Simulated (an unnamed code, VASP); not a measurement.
# SnO2 in VASP and in the unnamed code

```
CELL_PARAMETERS angstrom
4.73735 0.00000 0.00000
0.00000 4.73735 0.00000
0.00000 0.00000 3.18640
ATOMIC_POSITIONS crystal
Sn 0.00000 0.00000 0.00000
Sn 0.50000 0.50000 0.50000
O 0.30562 0.30562 0.00000
O 0.19438 0.80562 0.50000
O 0.69438 0.69438 0.00000
O 0.80562 0.19438 0.50000
```

Alike in both runs: task single point; functional LDA; k mesh 4 × 4 × 6; occupations gaussian, width 0.1 eV; no spin polarisation.

```csv
,VASP,unnamed code
version,VASP 6.6.1,unnamed code
potentials or method,"VASP PAW LDA potentials, release 64 (Sn_d, O), cutoff 520 eV","scalar-relativistic, plane waves, PAW"
valence electrons in the cell,52,52
```

|  | VASP | unnamed code | unnamed code less VASP |
| --- | --- | --- | --- |
| gap on the k mesh at the Fermi level (eV) | 1.14 | 1.11 | -0.029 |
| least direct gap on the mesh (eV) | 1.14 | 1.11 | -0.029 |
| pressure (GPa) | 0.0 | -1.3 | -1.37 |
| traceless stress, the component that is largest in VASP (GPa) | 0.67 | 0.31 | -0.363 |
| rms of the force components (eV/Å) | 0.023 | 0.036 | +0.0129 |

LDA's correlation is that of Perdew and Zunger in VASP and of Perdew and Wang (1992) in the unnamed code. Atom by atom the forces differ by 0.013 eV/Å (rms over components).

Time and hardware:

- unnamed code: 1.1 s of wall time on 4 threads of an Intel Xeon Platinum 8259CL (Skylake/Cascade Lake), started by `dft run input.yaml --threads 4 --pin off --max-ram 12288MiB --backend cpu --events-out ev --progress --plain --runs-dir out`.

Each run was timed once on a shared host, so it is rough. A time includes anything else that the run computed. The unnamed code was a development build. These times show the scale of the cost.
